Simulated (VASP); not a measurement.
# SnGe3 (Pmma) in VASP: single point with PBEsol

Aim: the single point of SnGe3 with PBEsol.

All numbers are computed with VASP 6.6.1; they aren't measurements. Logs are shortened: lines on timing, memory, paths and dates and some standing lists are left out, and cuts for length are marked.

### 1 The cell of the first run

It takes space group Pmma (No. 51, orthorhombic). Conventional cell: a = 4.013 Å, b = 8.748 Å, c = 5.676 Å, α = 90.00°, β = 90.00°, γ = 90.00°. Within 3.2 Å of Ge (site symmetry m) lie 3 Ge at 2.45 Å and 1 Sn at 2.65 Å. Within 3.2 Å of Ge (site symmetry mm2) lie 4 Ge at 2.44 to 2.45 Å. Within 3.5 Å of Sn (site symmetry mm2) lie 2 Ge at 2.65 Å and 2 Sn at 2.81 Å.

### 2 Single point, PBEsol

INCAR

```
SYSTEM = SnGe3
PREC = Accurate
ENCUT = 410
EDIFF = 1E-6
ISMEAR = -1
SIGMA = 0.05
LREAL = .False.
LASPH = .True.
NELM = 120
ALGO = Normal
ISIF = 2
LWAVE = .False.
LCHARG = .False.
GGA = PS
NBANDS = 66
GGA_COMPAT = .False.
```

KPOINTS

```
regular mesh
0
Gamma
  6 4 3
  0 0 0
```

POSCAR

```
SnGe3
1.0
    2.8377960000     -2.8377960000      0.0000000000
    0.0000000000      0.0000000000      5.6755920000
   -6.1861097978     -6.1861097978      0.0000000000
Ge Sn
6 2
Direct
    0.0000000000      0.9989710000      0.9994060000
    0.0000000000      0.9989660000      0.4537630000
    0.0000000000      0.2523940000      0.2265850000
    0.5000000000      0.7510340000      0.4537630000
    0.5000000000      0.4976060000      0.2265850000
    0.5000000000      0.7510290000      0.9994060000
    0.0000000000      0.2015710000      0.7265920000
    0.5000000000      0.5484290000      0.7265920000
```

Potentials or basis: VASP PAW PBE potentials, release 64 (Ge_d, Sn_d).

On the command line:

```
cat potpaw_PBE.64/Ge_d/POTCAR potpaw_PBE.64/Sn_d/POTCAR > POTCAR
mpirun -np 1 vasp_std > vasp.out
```

OUTCAR:

```text
SYSTEM = SnGe3
   PREC = Accurate
   ENCUT = 410
   EDIFF = 1E-6
   ISMEAR = -1
   LREAL = .False.
   LASPH = .True.
   NELM = 120
   ISIF = 2
   GGA = PS

 ion  position               nearest neighbor table
   1  0.000  0.999  0.999-   6 2.45   6 2.45   3 2.45   7 2.65
   2  0.000  0.999  0.454-   4 2.45   4 2.45   3 2.45   7 2.65
   3  0.000  0.252  0.227-   5 2.44   5 2.44   1 2.45   2 2.45
   4  0.500  0.751  0.454-   2 2.45   2 2.45   5 2.45   8 2.65
   5  0.500  0.498  0.227-   3 2.44   3 2.44   6 2.45   4 2.45
   6  0.500  0.751  0.999-   1 2.45   1 2.45   5 2.45   8 2.65
   7  0.000  0.202  0.727-   1 2.65   2 2.65   8 2.81   8 2.81
   8  0.500  0.548  0.727-   6 2.65   4 2.65   7 2.81   7 2.81

  LATTYP: Found a simple orthorhombic cell.
 ALAT       =     4.0132495904
 B/A-ratio  =     1.4142135624
 C/A-ratio  =     2.1798994000

  Lattice vectors:

 A1 = (   2.8377960000,  -2.8377960000,   0.0000000000)
 A2 = (   0.0000000000,   0.0000000000,   5.6755920000)
 A3 = (  -6.1861097978,  -6.1861097978,   0.0000000000)

Analysis of symmetry for initial positions (statically):
=====================================================================
 Subroutine PRICEL returns:
 Original cell was already a primitive cell.

 Routine SETGRP: Setting up the symmetry group for a
 simple orthorhombic supercell.

 Subroutine GETGRP returns: Found  4 space group operations
 (whereof  2 operations were pure point group operations)
 out of a pool of  8 trial point group operations.

The static configuration has the point symmetry C_1h.
 The point group associated with its full space group is C_2v.

Analysis of symmetry for dynamics (positions and initial velocities):
=====================================================================
 Subroutine PRICEL returns:
 Original cell was already a primitive cell.

 Routine SETGRP: Setting up the symmetry group for a
 simple orthorhombic supercell.

 Subroutine GETGRP returns: Found  4 space group operations
 (whereof  2 operations were pure point group operations)
 out of a pool of  8 trial point group operations.

The dynamic configuration has the point symmetry C_1h.
 The point group associated with its full space group is C_2v.

 Subroutine INISYM returns: Found  4 space group operations
 (whereof  2 operations are pure point group operations),
 and found     1 'primitive' translations

----------------------------------------------------------------------------------------

                                     Primitive cell

  volume of cell :     199.2691

  direct lattice vectors                    reciprocal lattice vectors
     2.837796000 -2.837796000  0.000000000     0.176193074 -0.176193074  0.000000000
     0.000000000  0.000000000  5.675592000     0.000000000  0.000000000  0.176193074
    -6.186109798 -6.186109798  0.000000000    -0.080826241 -0.080826241  0.000000000

  length of vectors
     4.013249590  5.675592000  8.748480374     0.249174635  0.176193074  0.114305566

  position of ions in fractional coordinates (direct lattice)
     0.000000000  0.998971000  0.999406000
     0.000000000  0.998966000  0.453763000
     0.000000000  0.252394000  0.226585000
     0.500000000  0.751034000  0.453763000
     0.500000000  0.497606000  0.226585000
     0.500000000  0.751029000  0.999406000
     0.000000000  0.201571000  0.726592000
     0.500000000  0.548429000  0.726592000

  ion indices of the primitive-cell ions
   primitive index   ion index
                 1           1
                 2           2
                 3           3
                 4           4
                 5           5
                 6           6
                 7           7
                 8           8

----------------------------------------------------------------------------------------

 KPOINTS: regular mesh

Automatic generation of k-mesh.
 Grid dimensions read from file:
 generate k-points for:    6    4    3

 Generating k-lattice:

  Cartesian coordinates                     Fractional coordinates (reciprocal lattice)
     0.029365512 -0.029365512  0.000000000     0.166666667  0.000000000  0.000000000
     0.000000000  0.000000000  0.044048268     0.000000000  0.250000000  0.000000000
    -0.026942080 -0.026942080  0.000000000     0.000000000  0.000000000  0.333333333

  Length of vectors
     0.041529106  0.044048268  0.038101855

  Shift w.r.t. Gamma in fractional coordinates (k-lattice)
     0.000000000  0.000000000  0.000000000

 Subroutine IBZKPT returns following result:
 ===========================================

 Found     24 irreducible k-points:

 Following reciprocal coordinates:
            Coordinates               Weight
  0.000000  0.000000  0.000000      1.000000
  0.166667  0.000000  0.000000      2.000000
  0.333333  0.000000  0.000000      2.000000
  0.500000  0.000000  0.000000      1.000000
  0.000000  0.250000  0.000000      2.000000
  0.166667  0.250000  0.000000      4.000000
[... 16 lines left out ...]
  0.333333  0.500000  0.333333      4.000000
  0.500000  0.500000  0.333333      2.000000
   k-points           NKPTS =     24   k-points in BZ     NKDIM =     24   number of bands    NBANDS=     66
   number of dos      NEDOS =    301   number of ions     NIONS =      8
   total plane-waves  NPLWV =  67200
   dimension x,y,z NGX =    28 NGY =   40 NGZ =   60
   dimension x,y,z NGXF=    56 NGYF=   80 NGZF=  120
   ions per type =               6   2
   NGX,Y,Z   is equivalent  to a cutoff of  11.60, 11.72, 11.40 a.u.
   NGXF,Y,Z  is equivalent  to a cutoff of  23.20, 23.43, 22.80 a.u.
 SYSTEM =  SnGe3
   PREC   = accura    normal or accurate (medium, high low for compatibility)
   ISTART =      0    job   : 0-new  1-cont  2-samecut
   ICHARG =      2    charge: 1-file 2-atom 10-const
   ISPIN  =      1    spin polarized calculation?
   LNONCOLLINEAR =      F non collinear calculations
   LSORBIT =      F    spin-orbit coupling
   LASPH  =      T    aspherical Exc in radial PAW
   ENCUT  =  410.0 eV  30.13 Ry    5.49 a.u.   6.63  9.37 14.44*2*pi/ulx,y,z
   NELM   =    120;   NELMIN=  2; NELMDL= -5     # of ELM steps
   EDIFF  = 0.1E-05   stopping-criterion for ELM
   LREAL  =      F    real-space projection
   EDIFFG = 0.1E-04   stopping-criterion for IOM
   NSW    =      0    number of steps for IOM
   IBRION =     -1    ionic relax: 0-MD 1-quasi-New 2-CG
   NFREE  =      0    steps in history (QN), initial steepest desc. (CG)
   ISIF   =      2    stress and relaxation
   ISYM   =      2    0-nonsym 1-usesym 2-fastsym
   POTIM  = 0.5000    time-step for ionic-motion
   TEBEG  =    0.0;   TEEND  =   0.0 temperature during run
   PSTRESS=    0.0 pullay stress
   NELECT =     112.0000    total number of electrons
   NUPDOWN=      -1.0000    fix difference up-down
   EMIN   =  10.00;   EMAX   =-10.00  energy-range for DOS
   EFERMI =   0.00;   METHOD = LEGACY
   ISMEAR =    -1;   SIGMA  =   0.05  broadening in eV -4-tet -1-fermi 0-gaus
   EFERMI_NEDOS =   21; number of points for ismear=-14 and -15
   IALGO  =     38    algorithm
   IMIX   =      4    mixing-type and parameters
     AMIX     =   0.40;   BMIX     =  1.00
     AMIX_MAG =   1.60;   BMIX_MAG =  1.00
  volume/ion in A,a.u.               =      24.91       168.09
  Fermi-wavevector in a.u.,A,eV,Ry     =   1.351038  2.553091 24.834759  1.825303
  Thomas-Fermi vector in A             =   2.478493
   LORBIT       =      0    0 simple, 1 ext, 2 COOP (PROOUT), +10 PAW based schemes
   GGA     = PS    functional components
   LHFCALC =     F    Hartree Fock is set to
   AEXX    =    0.0000 exact exchange contribution
   IVDW    =     0    specifies the selected vdW correction
   LEPSILON=     F    determine dielectric tensor
   LRPA    =     F    only Hartree local field effects (RPA)
 non-spin polarized calculation
  energy-cutoff  :      410.00
  volume of cell :      199.27
 maximum number of plane-waves:      3791
 NGX is ok and might be reduce to    28
   NGX = 13   NGY = 19   NGZ = 29

 number of electron     111.9999923 magnetization

 Free energy of the ion-electron system (eV)
  ---------------------------------------------------
  ext. energy  EPLUGINS =         0.00000000
  ---------------------------------------------------
  free energy    TOTEN  =       -37.57843526 eV

  energy without entropy =      -37.57359391  energy(sigma->0) =      -37.57601458

 E-fermi :   5.3446     XC(G=0):  -9.9406

 val. band max:        5.2909326684   @ k =   0.0000   0.5000   0.0000
 cond. band min:       5.4235841209   @ k =   0.0000   0.5000   0.3333
 fundamental gap:      0.1326514525
 Fermi energy:         5.3446320791

 k-point     1 :       0.0000    0.0000    0.0000
  band No.  band energies     occupation
      1     -19.5097      2.00000
      2     -19.4960      2.00000
      3     -19.4947      2.00000
      4     -19.4861      2.00000
      5     -19.4760      2.00000
      6     -19.4519      2.00000
[... 58 lines left out ...]
     65      10.0825      0.00000
     66      10.2207      0.00000

 k-point     2 :       0.1667    0.0000    0.0000
  band No.  band energies     occupation
      1     -19.5090      2.00000
      2     -19.5055      2.00000
      3     -19.4984      2.00000
      4     -19.4868      2.00000
      5     -19.4755      2.00000
      6     -19.4622      2.00000
[... 58 lines left out ...]
     65       8.6376      0.00000
     66       9.1537      0.00000

 k-point     3 :       0.3333    0.0000    0.0000
  band No.  band energies     occupation
      1     -19.5109      2.00000
      2     -19.5069      2.00000
      3     -19.5008      2.00000
      4     -19.4912      2.00000
      5     -19.4686      2.00000
      6     -19.4654      2.00000
[... 1438 lines left out ...]
     65       9.7160      0.00000
     66      10.0401      0.00000

 k-point    24 :       0.5000    0.5000    0.3333
  band No.  band energies     occupation
      1     -19.5097      2.00000
      2     -19.5097      2.00000
      3     -19.4996      2.00000
      4     -19.4996      2.00000
      5     -19.4663      2.00000
      6     -19.4663      2.00000
[... 58 lines left out ...]
     65       9.4649      0.00000
     66       9.4649      0.00000

------------------------ aborting loop because EDIFF is reached ----------------------------------------

  FORCE on cell =-STRESS in cart. coord.  units (eV):
  Direction    XX          YY          ZZ          XY          YZ          ZX
  --------------------------------------------------------------------------------------
  -------------------------------------------------------------------------------------
  Total        0.4993739      0.4993739      2.7503657     -0.9929133      0.0000000      0.0000000
  in kB        4.0151007      4.0151007     22.1136820     -7.9832908      0.0000000      0.0000000
  external PRESSURE =      10.0479611 kB  Pullay stress =       0.0000000 kB

 VOLUME and BASIS-vectors are now :
 -----------------------------------------------------------------------------
  energy-cutoff  :      410.00
  volume of cell :      199.27
      direct lattice vectors                 reciprocal lattice vectors
     2.837796000 -2.837796000  0.000000000     0.176193074 -0.176193074  0.000000000
     0.000000000  0.000000000  5.675592000     0.000000000  0.000000000  0.176193074
    -6.186109798 -6.186109798  0.000000000    -0.080826241 -0.080826241  0.000000000

 POSITION                                       TOTAL-FORCE (eV/Angst)
 -----------------------------------------------------------------------------------
     -6.18244     -6.18244      5.66975         0.004354      0.004354     -0.002135
     -2.80703     -2.80703      5.66972        -0.004651     -0.004651     -0.001350
     -1.40168     -1.40168      1.43249        -0.000182     -0.000182      0.004058
     -1.38813     -4.22593      4.26256        -0.004651     -0.004651      0.001350
      0.01722     -2.82058      2.82421        -0.000182     -0.000182     -0.004058
     -4.76354     -7.60133      4.26253         0.004354      0.004354      0.002135
     -4.49478     -4.49478      1.14403         0.000479      0.000479      0.035174
     -3.07588     -5.91368      3.11266         0.000479      0.000479     -0.035174
 -----------------------------------------------------------------------------------
    total drift:                               -0.000106     -0.000106     -0.000000

  FREE ENERGIE OF THE ION-ELECTRON SYSTEM (eV)
  ---------------------------------------------------
  free  energy   TOTEN  =       -37.5784352594 eV

  energy  without entropy=      -37.5735939071  energy(sigma->0) =      -37.57601458
```

Wall time 6.2 min (1 thread of Oxide Virtual Turin-like, shared host); peak memory 0.3 GiB.

What came out:

* Free energy: -37.5784 eV
* Pressure: 1.0 GPa
* Largest force: 0.035 eV/Å
* Band gap on the k mesh: zero (bands 56 and 57 overlap by 1.22 eV)

Forces on the atoms (eV/Å):
```
Ge   0.004  0.004 -0.002
Ge  -0.005 -0.005 -0.001
Ge   0.000  0.000  0.004
Ge  -0.005 -0.005  0.001
Ge   0.000  0.000 -0.004
Ge   0.004  0.004  0.002
Sn   0.000  0.000  0.035
Sn   0.000  0.000 -0.035
```

Stress tensor (GPa, compression positive):
```
 0.40 -0.80  0.00
-0.80  0.40  0.00
 0.00  0.00  2.21
```

Levels at points of the mesh, in eV from the Fermi level:
| k point | band 53 | band 54 | band 55 | band 56 | band 57 | band 58 | band 59 | band 60 |
| --- | --- | --- | --- | --- | --- | --- | --- | --- |
| (0.00, 0.00, 0.00) | -0.97 | -0.58 | -0.55 | -0.47 | 0.16 | 0.72 | 0.83 | 1.67 |
| (0.50, 0.00, 0.00) | -2.55 | -2.55 | -1.95 | -1.95 | 0.47 | 0.47 | 0.88 | 0.88 |
| (0.00, 0.50, 0.00) | -1.56 | -1.14 | -1.08 | -0.05 | 0.14 | 0.17 | 0.62 | 1.19 |
| (0.50, 0.50, 0.00) | -1.85 | -1.85 | -1.33 | -1.33 | -0.56 | -0.56 | 3.24 | 3.24 |

Caveat: the PAW data sets were made with another functional, which shifts forces and pressure a little; spin-orbit coupling is left out, which moves the levels of the heavy elements.

The gap in the log of VASP goes by the Fermi energy; the results here count the filled bands.